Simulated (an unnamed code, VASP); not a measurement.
## Ta16Cu in VASP and in the unnamed code

The input INCAR:

```
PREC     = Accurate       # precision mode
ENCUT    = 520            # plane-wave cutoff, eV
EDIFF    = 1E-7           # SCF threshold, eV
ISMEAR   = 0              # smearing method
SIGMA    = 0.1            # smearing width, eV
LREAL    = Auto         
LASPH    = True           # aspherical terms in the spheres
NELM     = 80             # most SCF steps
ALGO     = Normal         # electronic algorithm
ISIF     = 2              # what is computed and relaxed
LWAVE    = False          # write WAVECAR
LCHARG   = True           # write CHGCAR
LDIPOL   = True         
IDIPOL   = 3            
DIPOL    = 0.5 0.5 0.307
GGA      = PE             # functional
IVDW     = 12             # dispersion correction
LELF     = True           # ELF
LVHAR    = True         
LVACPOTAV= True         
NBANDS   = 108            # bands
```

KPOINTS

```
Automatic mesh
0
Gamma
  4 4 1
```

File POSCAR:

```
Ta16Cu
1.0
    6.5699959905      0.0000000000      0.0000000000
    0.0000000000      6.5699959905      0.0000000000
    0.0000000000      0.0000000000     21.9099229040
Ta Cu
16 1
Direct
    0.2500000000      0.2500000000      0.1825656812
    0.2500000000      0.7500000000      0.1825656812
    0.7500000000      0.2500000000      0.1825656812
    0.7500000000      0.7500000000      0.1825656812
    0.0000000000      0.0000000000      0.2575316683
    0.0000000000      0.5000000000      0.2575316683
    0.5000000000      0.0000000000      0.2575316683
    0.5000000000      0.5000000000      0.2575316683
    0.2500000000      0.2500000000      0.3326484497
    0.2500000000      0.7500000000      0.3326484497
    0.7500000000      0.2500000000      0.3326484497
    0.7500000000      0.7500000000      0.3326484497
    0.0000000000      0.0000000000      0.4020973941
    0.0000000000      0.5000000000      0.4020973941
    0.5000000000      0.0000000000      0.4020973941
    0.5000000000      0.5000000000      0.4020973941
    0.1875000000      0.1875000000      0.5162009448
```

Input for the unnamed code:

```yaml
crystal:
  lattice:
    - [6.5699959905, 0.0, 0.0]
    - [0.0, 6.5699959905, 0.0]
    - [0.0, 0.0, 21.909922904]
  atoms:
    - { symbol: Ta, position: [0.25, 0.25, 0.1825656812] }
    - { symbol: Ta, position: [0.25, 0.75, 0.1825656812] }
    - { symbol: Ta, position: [0.75, 0.25, 0.1825656812] }
    - { symbol: Ta, position: [0.75, 0.75, 0.1825656812] }
    - { symbol: Ta, position: [0.0, 0.0, 0.2575316683] }
    - { symbol: Ta, position: [0.0, 0.5, 0.2575316683] }
    - { symbol: Ta, position: [0.5, 0.0, 0.2575316683] }
    - { symbol: Ta, position: [0.5, 0.5, 0.2575316683] }
    - { symbol: Ta, position: [0.25, 0.25, 0.3326484497] }
    - { symbol: Ta, position: [0.25, 0.75, 0.3326484497] }
    - { symbol: Ta, position: [0.75, 0.25, 0.3326484497] }
    - { symbol: Ta, position: [0.75, 0.75, 0.3326484497] }
    - { symbol: Ta, position: [0.0, 0.0, 0.4020973941] }
    - { symbol: Ta, position: [0.0, 0.5, 0.4020973941] }
    - { symbol: Ta, position: [0.5, 0.0, 0.4020973941] }
    - { symbol: Ta, position: [0.5, 0.5, 0.4020973941] }
    - { symbol: Cu, position: [0.1875, 0.1875, 0.5162009448] }
basis:
  ecutwfc: 420
kpoints:
  mp_grid: { grid: [4, 4, 1] }
hamiltonian:
  xc: pbe
  pseudopotentials: { kind: paw, paw: { folder: soft_1 } }
  dispersion: d3bj
scf:
  occupations: { method: gaussian, width: 0.1 }
output:
  forces: true
  eigenvalues: true
efield:
  axis: 3
  dipole_correction: true
  ramp_width: 0.04
```

Alike in both runs: task single point; functional PBE; dispersion D3(BJ); k mesh 4 × 4 × 1; occupations gaussian, width 0.1 eV; no spin polarisation.

|  | VASP | unnamed code |
| --- | --- | --- |
| version | VASP 6.6.1 | unnamed code |
| potentials or method | VASP PAW PBE potentials, release 64 (Ta_pv, Cu) | scalar-relativistic, plane waves, PAW |
| plane-wave cutoff (eV) | 520 | 420 |
| valence electrons in the cell | 187 | 227 |

The unnamed code gave:

| Item | Value |
| --- | --- |
| gap on the k mesh at the Fermi level (eV) | none |
| rms of the force components (eV/Å) | 0.364 |
| work function, face that differs most (eV) | 4.06 |

Question: Which values does VASP return?

Answer: gap on the k mesh at the Fermi level (eV): none; rms of the force components (eV/Å): 0.367; work function, face that differs most (eV): 4.05.

Atom by atom the forces differ by 0.005 eV/Å (rms over components). A gap of «none» marks a metal or a gap that the smearing closes. VASP's potentials hold 187 valence electrons a cell and the unnamed code's 227, so a difference there can come from the potentials and not from the codes.

Spin-orbit coupling is off throughout.

Time and hardware:

- unnamed code: 73 s of wall time on 4 threads of an Arm Neoverse V1, started by `dft run input.yaml --threads 4 --pin off --max-ram 12288MiB --backend cpu --events-out ev --progress --plain --runs-dir out`.

Each time is that of a single run on a host shared with other jobs, which can slow it. A run may also have computed things that aren't shown. The unnamed code was a development build.
